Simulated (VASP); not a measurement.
A run of VASP 6.6.1 is set up as follows.

File INCAR:

```
SYSTEM = B5Ru3
PREC     = Accurate       ! precision mode
ENCUT    = 500            ! plane-wave cutoff, eV
EDIFF    = 1E-6           ! SCF threshold, eV
ISMEAR   = 0              ! smearing method
SIGMA    = 0.2            ! smearing width, eV
LREAL    = .False.        ! projectors in reciprocal space
LASPH    = .True.         ! aspherical terms in the spheres
NELM     = 120            ! most SCF steps
ALGO     = Normal         ! electronic algorithm
ISIF     = 2              ! what is computed and relaxed
LWAVE    = .False.        ! write WAVECAR
LCHARG   = .True.         ! write CHGCAR
GGA      = PE             ! functional
LELF     = .True.         ! ELF
LVHAR    = .True.       
NBANDS   = 38             ! bands
GGA_COMPAT= .False.
```

The input KPOINTS:

```
regular mesh
0
Gamma
  5 5 3
  0 0 0
```

Contents of POSCAR:

```
B5Ru3
1.0
    3.7678632384      0.0000000000      0.0000000000
    0.0000000000      3.7678632384      0.0000000000
    0.0000000000      0.0000000000      5.1610568314
B Ru
5 3
Direct
    0.0000000000      0.5000000000      0.2489410308
    0.0000000000      0.5000000000      0.7510589692
    0.5000000000      0.0000000000      0.2489410308
    0.5000000000      0.0000000000      0.7510589692
    0.0000000000      0.0000000000      0.0000000000
    0.0000000000      0.0000000000      0.5000000000
    0.5000000000      0.5000000000      0.0000000000
    0.5000000000      0.5000000000      0.5000000000
```

Potentials or basis: VASP PAW PBE potentials, release 64 (B, Ru_pv).

The run is started by

```bash
$ cat potpaw_PBE.64/B/POTCAR potpaw_PBE.64/Ru_pv/POTCAR > POTCAR
$ mpirun -np 1 vasp_std > vasp.out
```

Problem. Predict the pressure.

Solution. 0.1 GPa.

Problem. Predict the largest force.

Solution. 0.008 eV/Å.

Problem. Predict the band gap on the k mesh.

Solution. Zero (an odd number of electrons rules out a gap without spin polarisation).

Forces in eV/Å, atoms in the order of the input:
```
B    0.000  0.000 -0.008
B    0.000  0.000  0.008
B    0.000  0.000 -0.008
B    0.000  0.000  0.008
B    0.000  0.000  0.000
Ru   0.000  0.000  0.000
Ru   0.000  0.000  0.000
Ru   0.000  0.000  0.000
```

Caveat: the k points lie up to 0.41 Å⁻¹ apart, too coarse for converged energies and pressures of a metal; an odd number of electrons without spin polarisation forces a metal; a magnetic or distorted state may lie lower.

Timing: the PBE single point behind this (8 atoms in its input) needed 54 s of wall time on one MPI rank of AMD EPYC (Zen 3). The host was shared, so the time is rough.
